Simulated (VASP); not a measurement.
Here is a VASP 6.6.1 calculation.

The input INCAR:

```
ALGO = Normal
EDIFF = 1E-7
EDIFFG = -0.008
ENCUT = 510
GGA = PS
GGA_COMPAT = False
IBRION = 2
ISIF = 3
ISMEAR = 0
KPAR = 8
LASPH = True
LCHARG = False
LREAL = False
LWAVE = False
NELM = 120
NELMIN = 4
NSW = 70
PREC = Accurate
PSTRESS = 200.0
SIGMA = 0.1
```

KPOINTS

```
k-points
0
Gamma
  6 6 6
```

The input POSCAR:

```
InP3
1.0
    3.5277184995      2.0367292253      2.9534086402
   -3.5277184995      2.0367292253      2.9534086402
    0.0000000000     -4.0734584506      2.9534086401
In P
2 6
Direct
    0.2813303362      0.2813303362      0.2813303362
    0.7186696638      0.7186696638      0.7186696638
    0.7876059563      0.2347757589      0.7876059563
    0.7876059563      0.7876059563      0.2347757589
    0.2347757589      0.7876059563      0.7876059563
    0.2123940437      0.7652242411      0.2123940437
    0.7652242411      0.2123940437      0.2123940437
    0.2123940437      0.2123940437      0.7652242411
```

Potentials or basis: VASP PAW PBE potentials, release 64 (In_d, P).

Launch:

```console
$ cat potpaw_PBE.64/In_d/POTCAR potpaw_PBE.64/P/POTCAR > POTCAR
$ mpirun -np 8 vasp_std > vasp.out
```

Estimate the space group after relaxing (to 0.1 Å).

R-3m (No. 166).

Predict the relaxed volume.

15.84 Å³/atom.

Predict the band gap on the k mesh.

zero (bands 28 and 29 overlap by 0.76 eV).

Predict the relaxed cell.

a = 5.023 Å, b = 5.023 Å, c = 5.023 Å, α = 90.27°, β = 90.27°, γ = 90.27°.

Final structure:
```
In P
1.0
     3.56042    2.05561    2.88652
    -3.56042    2.05561    2.88652
     0.00000   -4.11122    2.88652
In P
2 6
Direct
  0.28760 0.28760 0.28760
  0.71240 0.71240 0.71240
  0.78271 0.22896 0.78271
  0.78271 0.78271 0.22896
  0.22896 0.78271 0.78271
  0.21729 0.77104 0.21729
  0.77104 0.21729 0.21729
  0.21729 0.21729 0.77104
```

Caveat: the cell is relaxed towards a set pressure, so the run minimises the enthalpy, not the energy; semilocal functionals underestimate gaps, and a narrow one can read as zero; the PAW data sets were made with another functional, which shifts forces and pressure a little; spin-orbit coupling is left out, which moves the levels of the heavy elements.

Timing: the PBEsol cell relaxation behind this (8 atoms in its input) needed 2.4 min of wall time on 8 MPI ranks of Intel Xeon 6975P-C (Granite Rapids). The host was shared with other jobs.
